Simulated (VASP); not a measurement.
# MnO2 (I4/m) in VASP: single point with PBEsol

Aim: the single point of MnO2 with PBEsol.

Everything below comes from runs of VASP 6.6.1. Logs are shortened: lines on timing, memory, paths and dates and some standing lists are left out, and cuts for length are marked.

## (1) The cell of the first run

The structure is tetragonal, space group I4/m (No. 87). Conventional cell: a = 9.815 Å, b = 9.815 Å, c = 2.847 Å, α = 90.00°, β = 90.00°, γ = 90.00°. Within 2.5 Å of Mn (site symmetry m) lie 6 O at 1.88 to 1.90 Å. O (site symmetry m) has 3 Mn at 1.89 to 1.90 Å and 1 O at 2.48 Å within 2.5 Å. Within 2.5 Å of O (site symmetry m) lie 3 Mn at 1.88 to 1.90 Å and 3 O at 2.43 to 2.48 Å.

## (2) Single point, PBEsol

INCAR reads:

```
PREC = Accurate
ENCUT = 520
EDIFF = 1E-6
ISMEAR = -1
SIGMA = 0.05
LREAL = F
LASPH = T
NELM = 60
ALGO = Normal
ISIF = 2
LWAVE = F
LCHARG = T
GGA = PS
LVHAR = T
NBANDS = 62
KPAR = 4
```

KPOINTS reads:

```
regular mesh
0
Gamma
  10 10 10
```

POSCAR reads:

```
MnO2
1.0
   -4.9075000000      4.9075000000      1.4235000000
    4.9075000000     -4.9075000000      1.4235000000
    4.9075000000      4.9075000000     -1.4235000000
Mn O
4 8
Direct
    0.8300000000      0.6500000000      0.4800000000
    0.6500000000      0.1700000000      0.8200000000
    0.1700000000      0.3500000000      0.5200000000
    0.3500000000      0.8300000000      0.1800000000
    0.4580000000      0.1600000000      0.6180000000
    0.1600000000      0.5420000000      0.7020000000
    0.5420000000      0.8400000000      0.3820000000
    0.8400000000      0.4580000000      0.2980000000
    0.2050000000      0.1600000000      0.3650000000
    0.1600000000      0.7950000000      0.9550000000
    0.7950000000      0.8400000000      0.6350000000
    0.8400000000      0.2050000000      0.0450000000
```

Potentials or basis: VASP PAW PBE potentials, release 64 (Mn_pv, O).

Run with:

```sh
cat potpaw_PBE.64/Mn_pv/POTCAR potpaw_PBE.64/O/POTCAR > POTCAR
mpirun -np 4 vasp_std > vasp.out
```

OUTCAR:

```text
PREC = Accurate
   ENCUT = 520
   EDIFF = 1E-6
   ISMEAR = -1
   LREAL = F
   LASPH = T
   NELM = 60
   ISIF = 2
   GGA = PS

 ion  position               nearest neighbor table
   1  0.830  0.650  0.480-   9 1.88   9 1.88   8 1.89  11 1.90   5 1.90   5 1.90   3 2.89   3 2.89

   2  0.650  0.170  0.820-  10 1.88  10 1.88   5 1.89  12 1.90   6 1.90   6 1.90   4 2.89   4 2.89

   3  0.170  0.350  0.520-  11 1.88  11 1.88   6 1.89   9 1.90   7 1.90   7 1.90   1 2.89   1 2.89

   4  0.350  0.830  0.180-  12 1.88  12 1.88   7 1.89  10 1.90   8 1.90   8 1.90   2 2.89   2 2.89

   5  0.458  0.160  0.618-   2 1.89   1 1.90   1 1.90
   6  0.160  0.542  0.702-   3 1.89   2 1.90   2 1.90
   7  0.542  0.840  0.382-   4 1.89   3 1.90   3 1.90
   8  0.840  0.458  0.298-   1 1.89   4 1.90   4 1.90
   9  0.205  0.160  0.365-   1 1.88   1 1.88   3 1.90
  10  0.160  0.795  0.955-   2 1.88   2 1.88   4 1.90
  11  0.795  0.840  0.635-   3 1.88   3 1.88   1 1.90
  12  0.840  0.205  0.045-   4 1.88   4 1.88   2 1.90

  LATTYP: Found a body centered tetragonal cell.
 ALAT       =     9.8150000000
 C/A-ratio  =     0.2900662252

  Lattice vectors:

 A1 = (  -4.9075000000,   4.9075000000,   1.4235000000)
 A2 = (   4.9075000000,  -4.9075000000,   1.4235000000)
 A3 = (   4.9075000000,   4.9075000000,  -1.4235000000)

Analysis of symmetry for initial positions (statically):
=====================================================================
 Subroutine PRICEL returns:
 Original cell was already a primitive cell.

 Routine SETGRP: Setting up the symmetry group for a
 body centered tetragonal supercell.

 Subroutine GETGRP returns: Found  8 space group operations
 (whereof  8 operations were pure point group operations)
 out of a pool of 16 trial point group operations.

The static configuration has the point symmetry C_4h.

Analysis of symmetry for dynamics (positions and initial velocities):
=====================================================================
 Subroutine PRICEL returns:
 Original cell was already a primitive cell.

 Routine SETGRP: Setting up the symmetry group for a
 body centered tetragonal supercell.

 Subroutine GETGRP returns: Found  8 space group operations
 (whereof  8 operations were pure point group operations)
 out of a pool of 16 trial point group operations.

The dynamic configuration has the point symmetry C_4h.

 Subroutine INISYM returns: Found  8 space group operations
 (whereof  8 operations are pure point group operations),
 and found     1 'primitive' translations

----------------------------------------------------------------------------------------

                                     Primitive cell

  volume of cell :     137.1318

  direct lattice vectors                    reciprocal lattice vectors
    -4.907500000  4.907500000  1.423500000     0.000000000  0.101884870  0.351246927
     4.907500000 -4.907500000  1.423500000     0.101884870  0.000000000  0.351246927
     4.907500000  4.907500000 -1.423500000     0.101884870  0.101884870  0.000000000

  length of vectors
     7.084734628  7.084734628  7.084734628     0.365725211  0.365725211  0.144086965

  position of ions in fractional coordinates (direct lattice)
     0.830000000  0.650000000  0.480000000
     0.650000000  0.170000000  0.820000000
     0.170000000  0.350000000  0.520000000
     0.350000000  0.830000000  0.180000000
     0.458000000  0.160000000  0.618000000
     0.160000000  0.542000000  0.702000000
     0.542000000  0.840000000  0.382000000
     0.840000000  0.458000000  0.298000000
     0.205000000  0.160000000  0.365000000
     0.160000000  0.795000000  0.955000000
     0.795000000  0.840000000  0.635000000
     0.840000000  0.205000000  0.045000000

  ion indices of the primitive-cell ions
   primitive index   ion index
                 1           1
                 2           2
                 3           3
                 4           4
                 5           5
                 6           6
                 7           7
                 8           8
                 9           9
                10          10
                11          11
                12          12

----------------------------------------------------------------------------------------

 KPOINTS: regular mesh

Automatic generation of k-mesh.
 Grid dimensions read from file:
 generate k-points for:   10   10   10

 Generating k-lattice:

  Cartesian coordinates                     Fractional coordinates (reciprocal lattice)
     0.000000000  0.010188487  0.035124693     0.100000000  0.000000000  0.000000000
     0.010188487  0.000000000  0.035124693     0.000000000  0.100000000  0.000000000
     0.010188487  0.010188487  0.000000000     0.000000000  0.000000000  0.100000000

  Length of vectors
     0.036572521  0.036572521  0.014408697

  Shift w.r.t. Gamma in fractional coordinates (k-lattice)
     0.000000000  0.000000000  0.000000000

 Subroutine IBZKPT returns following result:
 ===========================================

 Found    144 irreducible k-points:

 Following reciprocal coordinates:
            Coordinates               Weight
  0.000000  0.000000  0.000000      1.000000
  0.100000  0.000000  0.000000      8.000000
  0.200000  0.000000  0.000000      8.000000
  0.300000 -0.000000  0.000000      8.000000
  0.400000 -0.000000  0.000000      8.000000
  0.500000 -0.000000  0.000000      4.000000
[... 16 lines left out ...]
  0.200000  0.200000  0.000000      8.000000
  0.300000  0.200000  0.000000      8.000000
 [... further k-points ...]
   k-points           NKPTS =    144   k-points in BZ     NKDIM =    144   number of bands    NBANDS=     62
   number of dos      NEDOS =    301   number of ions     NIONS =     12
   total plane-waves  NPLWV = 157464
   dimension x,y,z NGX =    54 NGY =   54 NGZ =   54
   dimension x,y,z NGXF=   108 NGYF=  108 NGZF=  108
   ions per type =               4   8
   NGX,Y,Z   is equivalent  to a cutoff of  12.67, 12.67, 12.67 a.u.
   NGXF,Y,Z  is equivalent  to a cutoff of  25.34, 25.34, 25.34 a.u.
 SYSTEM =  unknown system
   PREC   = accura    normal or accurate (medium, high low for compatibility)
   ISTART =      0    job   : 0-new  1-cont  2-samecut
   ICHARG =      2    charge: 1-file 2-atom 10-const
   ISPIN  =      1    spin polarized calculation?
   LNONCOLLINEAR =      F non collinear calculations
   LSORBIT =      F    spin-orbit coupling
   LASPH  =      T    aspherical Exc in radial PAW
   ENCUT  =  520.0 eV  38.22 Ry    6.18 a.u.  13.17 13.17 13.17*2*pi/ulx,y,z
   NELM   =     60;   NELMIN=  2; NELMDL= -5     # of ELM steps
   EDIFF  = 0.1E-05   stopping-criterion for ELM
   LREAL  =      F    real-space projection
   EDIFFG = 0.1E-04   stopping-criterion for IOM
   NSW    =      0    number of steps for IOM
   IBRION =     -1    ionic relax: 0-MD 1-quasi-New 2-CG
   NFREE  =      0    steps in history (QN), initial steepest desc. (CG)
   ISIF   =      2    stress and relaxation
   ISYM   =      2    0-nonsym 1-usesym 2-fastsym
   POTIM  = 0.5000    time-step for ionic-motion
   TEBEG  =    0.0;   TEEND  =   0.0 temperature during run
   PSTRESS=    0.0 pullay stress
   NELECT =     100.0000    total number of electrons
   NUPDOWN=      -1.0000    fix difference up-down
   EMIN   =  10.00;   EMAX   =-10.00  energy-range for DOS
   EFERMI =   0.00;   METHOD = LEGACY
   ISMEAR =    -1;   SIGMA  =   0.05  broadening in eV -4-tet -1-fermi 0-gaus
   EFERMI_NEDOS =   21; number of points for ismear=-14 and -15
   IALGO  =     38    algorithm
   IMIX   =      4    mixing-type and parameters
     AMIX     =   0.40;   BMIX     =  1.00
     AMIX_MAG =   1.60;   BMIX_MAG =  1.00
  volume/ion in A,a.u.               =      11.43        77.12
  Fermi-wavevector in a.u.,A,eV,Ry     =   1.473541  2.784588 29.542632  2.171322
  Thomas-Fermi vector in A             =   2.588421
   LORBIT       =      0    0 simple, 1 ext, 2 COOP (PROOUT), +10 PAW based schemes
   GGA     = PS    functional components
   LHFCALC =     F    Hartree Fock is set to
   AEXX    =    0.0000 exact exchange contribution
   IVDW    =     0    specifies the selected vdW correction
   LEPSILON=     F    determine dielectric tensor
   LRPA    =     F    only Hartree local field effects (RPA)
 non-spin polarized calculation
  energy-cutoff  :      520.00
  volume of cell :      137.13
 maximum number of plane-waves:      3722
 NGX is ok and might be reduce to    54

 number of electron     100.0000011 magnetization

 Free energy of the ion-electron system (eV)
  ---------------------------------------------------
  ext. energy  EPLUGINS =         0.00000000
  ---------------------------------------------------
  free energy    TOTEN  =       -97.62273229 eV

  energy without entropy =      -97.46636529  energy(sigma->0) =      -97.54454879

 E-fermi :   3.0110     XC(G=0): -10.5333

 val. band max:        3.0106049440   @ k =  -0.2000  -0.2000   0.1000
 cond. band min:       3.0109730783   @ k =   0.5000   0.5000   0.0000
 fundamental gap:      0.0003681343
 Fermi energy:         3.0109685012

 k-point     1 :       0.0000    0.0000    0.0000
  band No.  band energies     occupation
      1     -45.7759      2.00000
      2     -45.7628      2.00000
      3     -45.7027      2.00000
      4     -45.7027      2.00000
      5     -45.6781      2.00000
      6     -45.6713      2.00000
[... 54 lines left out ...]
     61       6.2686      0.00000
     62       6.2693      0.00000

 k-point     2 :       0.1000    0.0000    0.0000
  band No.  band energies     occupation
      1     -45.7726      2.00000
      2     -45.7615      2.00000
      3     -45.7043      2.00000
      4     -45.7042      2.00000
      5     -45.6829      2.00000
      6     -45.6828      2.00000
[... 1419 lines left out ...]
     61       6.1231      0.00000
     62       6.1863      0.00000

 k-point    24 :       0.3000    0.2000    0.0000
  band No.  band energies     occupation
      1     -45.8049      2.00000
      2     -45.8024      2.00000
      3     -45.8021      2.00000
      4     -45.7994      2.00000
      5     -45.7114      2.00000
      6     -45.7086      2.00000
[... 54 lines left out ...]
     61       6.0991      0.00000
     62       6.3496      0.00000

 [... further k-points ...]
[... 5 lines left out ...]
  --------------------------------------------------------------------------------------
  -------------------------------------------------------------------------------------
  Total       -8.5129255     -8.5129255    -11.9497406     -0.0000011      0.0000000      0.0000000
  in kB      -99.4606599    -99.4606599   -139.6146465     -0.0000134      0.0000000      0.0000000
  external PRESSURE =    -112.8453221 kB  Pullay stress =       0.0000000 kB

 VOLUME and BASIS-vectors are now :
 -----------------------------------------------------------------------------
  energy-cutoff  :      520.00
  volume of cell :      137.13
      direct lattice vectors                 reciprocal lattice vectors
    -4.907500000  4.907500000  1.423500000     0.000000000  0.101884870  0.351246927
     4.907500000 -4.907500000  1.423500000     0.101884870  0.000000000  0.351246927
     4.907500000  4.907500000 -1.423500000     0.101884870  0.101884870  0.000000000

 POSITION                                       TOTAL-FORCE (eV/Angst)
 -----------------------------------------------------------------------------------
      1.47225      3.23895      1.42350        -1.191031      0.686154     -0.000000
      1.66855      6.37975      0.00000        -0.686154     -1.191031     -0.000000
      3.43525      1.66855      0.00000         1.191031     -0.686154      0.000000
      3.23895     -1.47225      1.42350         0.686154      1.191031      0.000000
      1.57040      4.49527     -0.00000         0.342876      0.214822      0.000000
      5.31973      1.57040      0.00000        -0.214822      0.342876      0.000000
      3.33710      0.41223      1.42350        -0.342876     -0.214822     -0.000000
     -0.41223      3.33710      1.42350         0.214822     -0.342876     -0.000000
      1.57040      2.01208     -0.00000         0.206042      0.393520     -0.000000
      7.80293      1.57040     -0.00000        -0.393520      0.206042      0.000000
      3.33710      2.89542      1.42350        -0.206042     -0.393520      0.000000
     -2.89543      3.33710      1.42350         0.393520     -0.206042     -0.000000
 -----------------------------------------------------------------------------------
    total drift:                                0.000000      0.000000      0.000000

  FREE ENERGIE OF THE ION-ELECTRON SYSTEM (eV)
  ---------------------------------------------------
  free  energy   TOTEN  =       -97.6227322939 eV

  energy  without entropy=      -97.4663652866  energy(sigma->0) =      -97.54454879
```

Wall time 15 min (4 MPI ranks of Intel Xeon Platinum 8259CL at 2.50GHz (Skylake/Cascade Lake), shared host); peak memory 0.99 GiB.

What came out:

| Item | Value |
| --- | --- |
| Free energy | -97.6227 eV |
| Pressure | -11.3 GPa |
| Largest force | 1.375 eV/Å |
| Band gap on the k mesh | zero (bands 50 and 51 overlap by 0.44 eV) |

Forces in eV/Å, atoms in the order of the input:
```
Mn  -1.191  0.686  0.000
Mn  -0.686 -1.191  0.000
Mn   1.191 -0.686  0.000
Mn   0.686  1.191  0.000
O    0.343  0.215  0.000
O   -0.215  0.343  0.000
O   -0.343 -0.215  0.000
O    0.215 -0.343  0.000
O    0.206  0.394  0.000
O   -0.394  0.206  0.000
O   -0.206 -0.394  0.000
O    0.394 -0.206  0.000
```

Levels at points of the mesh, in eV from the Fermi level:
| k point | band 48 | band 49 | band 50 | band 51 | band 52 | band 53 |
| --- | --- | --- | --- | --- | --- | --- |
| (0.00, 0.00, 0.00) | -0.35 | -0.35 | -0.31 | -0.31 | -0.10 | 0.34 |
| (0.50, 0.00, 0.00) | -0.36 | -0.12 | -0.11 | -0.07 | -0.04 | 0.51 |
| (0.50, 0.50, 0.00) | -0.38 | -0.32 | -0.21 | -0.12 | 0.00 | 0.01 |
| (0.50, 0.50, 0.50) | -0.41 | -0.38 | -0.22 | -0.22 | -0.14 | 0.15 |

Caveat: the cell stands under tension; the PAW data sets were made with another functional, which shifts forces and pressure a little; the run has no spin polarisation; semilocal functionals often make such compounds metallic where correlation or magnetic order opens a gap, which also shifts bond lengths. Spin polarisation is off, so any magnetic state and its effect on volume and gap are missing.
